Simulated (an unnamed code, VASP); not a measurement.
## One calculation of SiF, two programs

```
CELL_PARAMETERS angstrom
3.29289 0.00000 0.00000
0.00000 3.29289 0.00000
0.00000 0.00000 3.29289
ATOMIC_POSITIONS crystal
Si 0.50000 0.50000 0.50000
F 0.00000 0.00000 0.00000
```

Change from the starting cell: species swapped into the YMg type (Pm-3m, No. 221).

Alike in both runs: task single point; functional PBE; k mesh 6 × 6 × 6; occupations gaussian, width 0.1 eV; collinear spin.

```csv
,VASP,unnamed code
version,VASP 6.6.1,unnamed code
potentials or method,"VASP PAW PBE potentials, release 64 (Si, F), cutoff 600 eV","scalar-relativistic, plane waves, PAW"
valence electrons in the cell,11,11
```

The unnamed code gave:

```
gap on the k mesh at the Fermi level (eV)                     : none
pressure (GPa)                                                : -10.2
net moment per atom (μB)                                      : 0.29
size of the moment on the site where the two differ most (μB) : 0.28
```

**Question.** Which values does VASP return?

**Answer.** gap on the k mesh at the Fermi level (eV): none; pressure (GPa): -10.5; net moment per atom (μB): 0.00; size of the moment on the site where the two differ most (μB): 0.00.

The net moments are unlike, so the other rows may belong to different states. Site moments also hang on the region over which each program counts them. A gap of «none» marks a metal or a gap that the smearing closes.

Time and hardware:

- unnamed code: 1.8 s of wall time on 1 thread of an Arm Neoverse V2, started by `dft run input.yaml --threads 1 --pin off --max-ram 2560MiB --backend cpu --events-out ev --progress --plain --runs-dir out`.

Each run was timed once on a host shared with other jobs, which can slow it. A run may also have computed things that aren't shown. The unnamed code was a development build.
